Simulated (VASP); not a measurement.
# CmAs (R-3m) in VASP: further runs

Runs on CmAs. Level: PBE+U. Tasks: relaxation of shape and atoms at fixed volume.

Everything below comes from runs of VASP 6.6.1. Logs are shortened: lines on timing, memory, paths and dates and some standing lists are left out, and cuts for length are marked.

### 1 The cell of the first run

The structure is trigonal, space group R-3m (No. 166). Conventional cell: a = 4.141 Å, b = 4.141 Å, c = 10.265 Å, α = 90.00°, β = 90.00°, γ = 120.00°. Cm (site symmetry -3m) has 6 As at 2.94 Å within 3.9 Å. Within 3.9 Å of As (site symmetry -3m) lie 6 Cm at 2.94 Å.

### 2 Relaxation of shape and atoms at fixed volume, PBE+U, collinear spin (25.40 Å³/atom)

Input file INCAR:

```
SYSTEM = CmAs
  PREC = Accurate
  ENCUT = 500
  EDIFF = 1E-7
  ISMEAR = 0
  SIGMA = 0.05
  LREAL = .FALSE.
  LASPH = .TRUE.
  NELM = 200
  ALGO = Normal
  ISIF = 4
  LWAVE = .FALSE.
  LCHARG = .FALSE.
  ISPIN = 2
  MAGMOM = 7.5 -0.15
  LORBIT = 11
  LMAXMIX = 6
  LDAU = .TRUE.
  LDAUTYPE = 2
  LDAUL = 3 -1
  LDAUU = 4 0
  LDAUJ = 0 0
  LDAUPRINT = 1
  GGA = PE
  IBRION = 2
  NSW = 60
  EDIFFG = -0.04
  GGA_COMPAT = .FALSE.
  NELMIN = 4
```

Input file KPOINTS:

```
Automatic mesh
0
G
  6 6 6
  0 0 0
```

Input file POSCAR:

```
CmAs
1.0
    2.0704227107      1.1953591093      3.4216249935
   -2.0704227107      1.1953591093      3.4216249935
    0.0000000000     -2.3907182187      3.4216249935
Cm As
1 1
Direct
    0.5000000000      0.5000000000      0.5000000000
    0.0000000000      0.0000000000      0.0000000000
```

Potentials or basis: VASP PAW PBE potentials, release 64 (Cm, As).

Launch:

```
$ cat potpaw_PBE.64/Cm/POTCAR potpaw_PBE.64/As/POTCAR > POTCAR
$ mpirun -np 1 vasp_std > vasp.out
```

OUTCAR:

```text
SYSTEM = CmAs
   PREC = Accurate
   ENCUT = 500
   EDIFF = 1E-7
   ISMEAR = 0
   LREAL = .FALSE.
   LASPH = .TRUE.
   NELM = 200
   ISIF = 4
   ISPIN = 2
   LORBIT = 11
   GGA = PE
   IBRION = 2
   NSW = 60
   EDIFFG = -0.04
   NELMIN = 4

 ion  position               nearest neighbor table
   1  0.500  0.500  0.500-   2 2.94   2 2.94   2 2.94   2 2.94   2 2.94   2 2.94
   2  0.000  0.000  0.000-   1 2.94   1 2.94   1 2.94   1 2.94   1 2.94   1 2.94

  LATTYP: Found a trigonal (rhomboedric) cell.
 ALAT       =     4.1740928592
 COS(alpha) =     0.5079334667

  Lattice vectors:

 A1 = (   2.0704227107,   1.1953591093,   3.4216249935)
 A2 = (  -2.0704227107,   1.1953591093,   3.4216249935)
 A3 = (   0.0000000000,  -2.3907182187,   3.4216249935)

Analysis of symmetry for initial positions (statically):
=====================================================================
 Subroutine PRICEL returns:
 Original cell was already a primitive cell.

 Routine SETGRP: Setting up the symmetry group for a
 trigonal (rhombohedral) supercell.

 Subroutine GETGRP returns: Found 12 space group operations
 (whereof 12 operations were pure point group operations)
 out of a pool of 12 trial point group operations.

The static configuration has the point symmetry D_3d.

Analysis of symmetry for dynamics (positions and initial velocities):
=====================================================================
 Subroutine PRICEL returns:
 Original cell was already a primitive cell.

 Routine SETGRP: Setting up the symmetry group for a
 trigonal (rhombohedral) supercell.

 Subroutine GETGRP returns: Found 12 space group operations
 (whereof 12 operations were pure point group operations)
 out of a pool of 12 trial point group operations.

The dynamic configuration has the point symmetry D_3d.

Analysis of structural, dynamic, and magnetic symmetry:
=====================================================================
 Subroutine PRICEL returns:
 Original cell was already a primitive cell.

 Routine SETGRP: Setting up the symmetry group for a
 trigonal (rhombohedral) supercell.

 Subroutine GETGRP returns: Found 12 space group operations
 (whereof 12 operations were pure point group operations)
 out of a pool of 12 trial point group operations.

The overall configuration has the point symmetry D_3d.

 Subroutine INISYM returns: Found 12 space group operations
 (whereof 12 operations are pure point group operations),
 and found     1 'primitive' translations

----------------------------------------------------------------------------------------

                                     Primitive cell

  volume of cell :      50.8091

  direct lattice vectors                    reciprocal lattice vectors
     2.070422711  1.195359109  3.421624994     0.241496578  0.139428114  0.097419599
    -2.070422711  1.195359109  3.421624994    -0.241496578  0.139428114  0.097419599
     0.000000000 -2.390718219  3.421624994     0.000000000 -0.278856229  0.097419599

  length of vectors
     4.174092859  4.174092859  4.174092859     0.295383436  0.295383436  0.295383436

[... 139 lines left out ...]
  --------------------------------------------------------------------------------------
  -------------------------------------------------------------------------------------
  Total        1.1628542      1.1628542      0.9837615      0.0000000     -0.0000000      0.0000000
  in kB       36.6686365     36.6686365     31.0212520      0.0000000     -0.0000000      0.0000000
  external PRESSURE =      34.7861750 kB  Pullay stress =       0.0000000 kB

 VOLUME and BASIS-vectors are now :
 -----------------------------------------------------------------------------
  energy-cutoff  :      500.00
  volume of cell :       50.81
      direct lattice vectors                 reciprocal lattice vectors
     2.070422711  1.195359109  3.421624994     0.241496578  0.139428114  0.097419599
    -2.070422711  1.195359109  3.421624994    -0.241496578  0.139428114  0.097419599
     0.000000000 -2.390718219  3.421624994     0.000000000 -0.278856229  0.097419599

 POSITION                                       TOTAL-FORCE (eV/Angst)
 -----------------------------------------------------------------------------------
      0.00000     -0.00000      5.13244         0.000000      0.000000     -0.000000
      0.00000      0.00000      0.00000        -0.000000     -0.000000      0.000000
 -----------------------------------------------------------------------------------
    total drift:                               -0.000000      0.000000      0.000000

  FREE ENERGIE OF THE ION-ELECTRON SYSTEM (eV)
  ---------------------------------------------------
  free  energy   TOTEN  =       -24.5933859094 eV

  energy  without entropy=      -24.5926005086  energy(sigma->0) =      -24.59299321

atom =   1  type =  1  l = 3

 onsite density matrix

spin component  1

  0.9887 -0.0000 -0.0000 -0.0006  0.0000 -0.0000  0.0000
 -0.0000  0.9880 -0.0000 -0.0000  0.0006  0.0000  0.0000
 -0.0000 -0.0000  0.9885 -0.0000  0.0000  0.0006  0.0000
 -0.0006 -0.0000 -0.0000  0.9888 -0.0000 -0.0000 -0.0000
  0.0000  0.0006  0.0000 -0.0000  0.9885 -0.0000 -0.0000
 -0.0000  0.0000  0.0006 -0.0000 -0.0000  0.9880 -0.0000
  0.0000  0.0000  0.0000 -0.0000 -0.0000 -0.0000  0.9886

spin component  2

  0.0106  0.0000 -0.0000  0.0089  0.0000 -0.0000 -0.0000
  0.0000  0.0169  0.0000  0.0000 -0.0047  0.0000  0.0000
 -0.0000  0.0000  0.0087 -0.0000  0.0000 -0.0047  0.0000
  0.0089  0.0000 -0.0000  0.0087  0.0000 -0.0000  0.0000
  0.0000 -0.0047  0.0000  0.0000  0.0087 -0.0000 -0.0000
 -0.0000  0.0000 -0.0047 -0.0000 -0.0000  0.0169 -0.0000
 -0.0000  0.0000  0.0000  0.0000 -0.0000 -0.0000  0.0065

 occupancies and eigenvectors

  o =  0.0007  v =  0.0000  0.0000  0.0000  0.0000  0.0000  0.0000  0.0000 -0.6681 -0.0000 -0.0000  0.7441 -0.0000  0.0000 -0.0000      0.0000  0.0000  0.0000  0.0000  0.0000  0.0000  0.0000  0.0000  0.0000  0.0000  0.0000  0.0000  0.0000  0.0000
  o =  0.0065  v =  0.0000  0.0000  0.0000  0.0000  0.0000  0.0000  0.0000 -0.0000  0.0000 -0.0000  0.0000  0.0000 -0.0000  1.0000      0.0000  0.0000  0.0000  0.0000  0.0000  0.0000  0.0000  0.0000  0.0000  0.0000  0.0000  0.0000  0.0000  0.0000
  o =  0.0066  v =  0.0000  0.0000  0.0000  0.0000  0.0000  0.0000  0.0000 -0.0000  0.0000 -0.9113 -0.0000  0.0000 -0.4117 -0.0000      0.0000  0.0000  0.0000  0.0000  0.0000  0.0000  0.0000  0.0000  0.0000  0.0000  0.0000  0.0000  0.0000  0.0000
  o =  0.0066  v =  0.0000  0.0000  0.0000  0.0000  0.0000  0.0000  0.0000 -0.0000  0.4117  0.0000  0.0000  0.9113  0.0000 -0.0000      0.0000  0.0000  0.0000  0.0000  0.0000  0.0000  0.0000  0.0000  0.0000  0.0000  0.0000  0.0000  0.0000  0.0000
  o =  0.0186  v =  0.0000  0.0000  0.0000  0.0000  0.0000  0.0000  0.0000 -0.7441  0.0000  0.0000 -0.6681 -0.0000 -0.0000 -0.0000      0.0000  0.0000  0.0000  0.0000  0.0000  0.0000  0.0000  0.0000  0.0000  0.0000  0.0000  0.0000  0.0000  0.0000
  o =  0.0190  v =  0.0000  0.0000  0.0000  0.0000  0.0000  0.0000  0.0000  0.0000  0.0000  0.4117  0.0000 -0.0000 -0.9113  0.0000      0.0000  0.0000  0.0000  0.0000  0.0000  0.0000  0.0000  0.0000  0.0000  0.0000  0.0000  0.0000  0.0000  0.0000
  o =  0.0190  v =  0.0000  0.0000  0.0000  0.0000  0.0000  0.0000  0.0000 -0.0000 -0.9113  0.0000 -0.0000  0.4117 -0.0000 -0.0000      0.0000  0.0000  0.0000  0.0000  0.0000  0.0000  0.0000  0.0000  0.0000  0.0000  0.0000  0.0000  0.0000  0.0000
  o =  0.9876  v = -0.0000 -0.0000  0.5468 -0.0000  0.0000 -0.8373  0.0000  0.0000  0.0000  0.0000  0.0000  0.0000  0.0000  0.0000      0.0000  0.0000  0.0000  0.0000  0.0000  0.0000  0.0000  0.0000  0.0000  0.0000  0.0000  0.0000  0.0000  0.0000
  o =  0.9876  v =  0.0000  0.8373  0.0000  0.0000 -0.5468 -0.0000 -0.0000  0.0000  0.0000  0.0000  0.0000  0.0000  0.0000  0.0000      0.0000  0.0000  0.0000  0.0000  0.0000  0.0000  0.0000  0.0000  0.0000  0.0000  0.0000  0.0000  0.0000  0.0000
  o =  0.9881  v =  0.7329 -0.0000  0.0000  0.6804  0.0000 -0.0000 -0.0000  0.0000  0.0000  0.0000  0.0000  0.0000  0.0000  0.0000      0.0000  0.0000  0.0000  0.0000  0.0000  0.0000  0.0000  0.0000  0.0000  0.0000  0.0000  0.0000  0.0000  0.0000
  o =  0.9886  v = -0.0000 -0.0000  0.0000 -0.0000 -0.0000  0.0000 -1.0000  0.0000  0.0000  0.0000  0.0000  0.0000  0.0000  0.0000      0.0000  0.0000  0.0000  0.0000  0.0000  0.0000  0.0000  0.0000  0.0000  0.0000  0.0000  0.0000  0.0000  0.0000
  o =  0.9888  v = -0.0000 -0.0000  0.8373 -0.0000 -0.0000  0.5468  0.0000  0.0000  0.0000  0.0000  0.0000  0.0000  0.0000  0.0000      0.0000  0.0000  0.0000  0.0000  0.0000  0.0000  0.0000  0.0000  0.0000  0.0000  0.0000  0.0000  0.0000  0.0000
  o =  0.9888  v =  0.0000 -0.5468 -0.0000  0.0000 -0.8373 -0.0000  0.0000  0.0000  0.0000  0.0000  0.0000  0.0000  0.0000  0.0000      0.0000  0.0000  0.0000  0.0000  0.0000  0.0000  0.0000  0.0000  0.0000  0.0000  0.0000  0.0000  0.0000  0.0000
  o =  0.9894  v =  0.6804  0.0000 -0.0000 -0.7329  0.0000  0.0000  0.0000  0.0000  0.0000  0.0000  0.0000  0.0000  0.0000  0.0000      0.0000  0.0000  0.0000  0.0000  0.0000  0.0000  0.0000  0.0000  0.0000  0.0000  0.0000  0.0000  0.0000  0.0000

--------------------------------------- Ionic step        2  -------------------------------------------

 number of electron      23.0000001 magnetization       6.9723542

 Free energy of the ion-electron system (eV)
  ---------------------------------------------------
  ext. energy  EPLUGINS =         0.00000000
  ---------------------------------------------------
  free energy    TOTEN  =       -24.59380071 eV

  energy without entropy =      -24.59286014  energy(sigma->0) =      -24.59333043

 E-fermi :   7.4609     XC(G=0): -10.5845

 val. band max:        7.4583116997   @ k =   0.5000   0.5000  -0.0000
 cond. band min:       7.4912090121   @ k =   0.1667   0.1667  -0.0000
 fundamental gap:      0.0328973124
 Fermi energy:         7.4608887881

 spin component 1

 k-point     1 :       0.0000    0.0000    0.0000
  band No.  band energies     occupation
      1     -44.3338      1.00000
      2     -14.0293      1.00000
      3     -14.0257      1.00000
      4     -14.0257      1.00000
      5      -3.5709      1.00000
      6       2.7050      1.00000
[... 1049 lines left out ...]
     18      12.9464      0.00000
     19      14.0902      0.00000

 [... further k-points ...]

------------------------ aborting loop because EDIFF is reached ----------------------------------------

  FORCE on cell =-STRESS in cart. coord.  units (eV):
  Direction    XX          YY          ZZ          XY          YZ          ZX
  --------------------------------------------------------------------------------------
  -------------------------------------------------------------------------------------
  Total        1.1453714      1.1453714      1.0332919      0.0000000     -0.0000000     -0.0000000
  in kB       36.1173461     36.1173461     32.5831098      0.0000000     -0.0000000     -0.0000000
  external PRESSURE =      34.9392673 kB  Pullay stress =       0.0000000 kB

 VOLUME and BASIS-vectors are now :
 -----------------------------------------------------------------------------
  energy-cutoff  :      500.00
  volume of cell :       50.81
      direct lattice vectors                 reciprocal lattice vectors
     2.073408391  1.197082892  3.411777901     0.241148826  0.139227340  0.097700772
    -2.073408391  1.197082892  3.411777901    -0.241148826  0.139227340  0.097700772
    -0.000000000 -2.394165785  3.411777901     0.000000000 -0.278454680  0.097700772

 POSITION                                       TOTAL-FORCE (eV/Angst)
 -----------------------------------------------------------------------------------
     -0.00000     -0.00000      5.11767         0.000000     -0.000000      0.000000
     -0.00000      2.39417      6.82356        -0.000000      0.000000      0.000000
 -----------------------------------------------------------------------------------
    total drift:                               -0.000000      0.000000      0.000000

  FREE ENERGIE OF THE ION-ELECTRON SYSTEM (eV)
  ---------------------------------------------------
  free  energy   TOTEN  =       -24.5938007137 eV

  energy  without entropy=      -24.5928601417  energy(sigma->0) =      -24.59333043

 reached required accuracy - stopping structural energy minimisation

 total charge

# of ion       s       p       d       f       tot
--------------------------------------------------
    1        2.156   6.264   0.759   6.979  16.157
    2        1.208   1.658   0.018   0.000   2.884
--------------------------------------------------
tot          3.364   7.921   0.777   6.979  19.041

 magnetization (x)

# of ion       s       p       d       f       tot
--------------------------------------------------
    1        0.020  -0.105   0.143   6.829   6.887
    2       -0.012  -0.113   0.006   0.000  -0.119
--------------------------------------------------
tot          0.007  -0.218   0.150   6.829   6.767
```

Run time: 5.1 min. Hardware: 1 thread of Intel Xeon 8259CL, shared host; peak memory 0.24 GiB.

Results:

```
Free energy                                           : -24.5938 eV
Energy gained by relaxing                             : 0.2 meV/atom
Ionic steps                                           : 2
Pressure after relaxing                               : 3.5 GPa
Band gap on the k mesh                                : zero (filled and empty bands overlap)
Net moment                                            : 6.97 μB per cell
Site moments                                          : Cm +6.89; As -0.12 μB
Valence electrons inside the program's atomic spheres : Cm 16.16; As 2.88
```

The path:
```csv
step,energy change (eV),largest force (eV/Å),pressure (GPa),volume (Å³)
1,0.0000,0.0000,3.48,50.81
2,-0.0004,0.0000,3.49,50.81
```

Final structure:
```
Cm As
1.0
     2.07341    1.19708    3.41178
    -2.07341    1.19708    3.41178
     0.00000   -2.39417    3.41178
Cm As
1 1
Cartesian
  0.0000 0.0000 5.1177
  0.0000 2.3942 6.8236
```

Eigenvalues of the final occupation matrices:
| site | spin | trace | eigenvalues |
| --- | --- | --- | --- |
| site 1 f | 1 | 6.92 | 0.99 0.99 0.99 0.99 0.99 0.99 0.99 |
| site 1 f | 2 | 0.08 | 0.00 0.01 0.01 0.01 0.02 0.02 0.02 |

Caveat: the magnetic or orbital state may not be the lowest; spin-orbit coupling is left out, which moves the levels of the heavy elements; the U is typed as a test and isn't derived for this compound.

### 3 Relaxation of shape and atoms at fixed volume, PBE+U, collinear spin (26.64 Å³/atom)

This run uses another cell than the first one, of 26.64 Å³/atom.

Input file INCAR:

```
SYSTEM = CmAs
ALGO = Normal
EDIFF = 1E-7
EDIFFG = -0.04
ENCUT = 500
GGA = PE
GGA_COMPAT = .False.
IBRION = 2
ISIF = 4
ISMEAR = 0
ISPIN = 2
LASPH = .True.
LCHARG = .False.
LDAU = .True.
LDAUJ = 0 0
LDAUL = 3 -1
LDAUPRINT = 1
LDAUTYPE = 2
LDAUU = 4 0
LMAXMIX = 6
LORBIT = 11
LREAL = .False.
LWAVE = .False.
MAGMOM = 7.53 -0.15
NELM = 200
NELMIN = 4
NSW = 60
PREC = Accurate
SIGMA = 0.05
```

Input file KPOINTS:

```
k-points
0
Gamma
  6 6 6
  0 0 0
```

Input file POSCAR:

```
CmAs
1.0
    2.1035246420      1.2144705183      3.4763299554
   -2.1035246420      1.2144705183      3.4763299554
    0.0000000000     -2.4289410366      3.4763299554
Cm As
1 1
Direct
    0.5000000000      0.5000000000      0.5000000000
    0.0000000000      0.0000000000      0.0000000000
```

Potentials or basis: VASP PAW PBE potentials, release 64 (Cm, As).

Launch:

```
$ cat potpaw_PBE.64/Cm/POTCAR potpaw_PBE.64/As/POTCAR > POTCAR
$ mpirun -np 1 vasp_std > vasp.out
```

Wall time 6.1 min (1 thread of Intel Xeon 8259CL, shared host); peak memory 0.26 GiB.

It converged, with:

```yaml
Free_energy: -24.6213 eV
Energy_gained_by_relaxing: 0.4 meV/atom
Ionic_steps: 3
Pressure_after_relaxing: 0.0 GPa
Band_gap_on_the_k_mesh: zero (filled and empty bands overlap)
Net_moment: 7.00 μB per cell
Site_moments: Cm +6.89; As -0.11 μB
Valence_electrons_inside_the_program's_atomic_spheres: Cm 16.09; As 2.86
```

Stress tensor (GPa, compression positive):
```
-0.09  0.00  0.00
 0.00 -0.09  0.00
 0.00  0.00  0.06
```

The path:
```tsv
step	energy change (eV)	largest force (eV/Å)	pressure (GPa)	volume (Å³)
1	0.0000	0.0000	-0.05	53.29
2	-0.0006	0.0000	-0.04	53.29
3	-0.0008	0.0000	-0.04	53.29
```

Final structure:
```
CELL_PARAMETERS angstrom
2.11386 1.22043 3.44243
-2.11386 1.22043 3.44243
0.00000 -2.44087 3.44243
ATOMIC_POSITIONS crystal
Cm 0.50000 0.50000 0.50000
As 0.00000 0.00000 0.00000
```

Levels at points of the mesh, in eV from the Fermi level:
Spin up:
```csv
k point,band 11,band 12,band 13,band 14,band 15,band 16,band 17,band 18,band 19
"(0.00, 0.00, 0.00)",-4.51,-4.51,0.98,0.98,0.99,1.17,1.17,1.20,2.14
"(0.50, 0.00, 0.00)",-4.53,-4.50,-4.46,-2.11,-2.09,3.82,3.84,3.90,4.04
"(0.50, 0.50, 0.00)",-4.58,-4.54,-2.10,-0.71,-0.10,-0.08,2.82,3.35,4.82
"(0.50, 0.50, 0.50)",-4.52,-4.50,-4.45,-2.12,-2.12,3.85,3.85,3.90,4.03
```
Spin down:
| k point | band 5 | band 6 | band 7 | band 8 | band 9 | band 10 | band 11 | band 12 |
| --- | --- | --- | --- | --- | --- | --- | --- | --- |
| (0.00, 0.00, 0.00) | -10.81 | -0.07 | -0.07 | -0.06 | 2.11 | 2.11 | 2.14 | 2.79 |
| (0.50, 0.00, 0.00) | -9.13 | -4.20 | -1.84 | -1.83 | 2.45 | 2.93 | 2.93 | 3.21 |
| (0.50, 0.50, 0.00) | -9.96 | -1.81 | -0.56 | -0.55 | 0.04 | 3.07 | 3.08 | 3.18 |
| (0.50, 0.50, 0.50) | -9.13 | -4.20 | -1.85 | -1.85 | 2.45 | 2.93 | 2.93 | 3.21 |

Eigenvalues of the final occupation matrices:
```csv
site,spin,trace,eigenvalues
site 1 f,1,6.93,0.99 0.99 0.99 0.99 0.99 0.99 0.99
site 1 f,2,0.07,0.00 0.01 0.01 0.01 0.02 0.02 0.02
```

Caveat: the magnetic or orbital state may not be the lowest; spin-orbit coupling is left out, which moves the levels of the heavy elements; the U is typed as a test and isn't derived for this compound.

The gap in the log of VASP goes by the Fermi energy; the results here count the filled bands.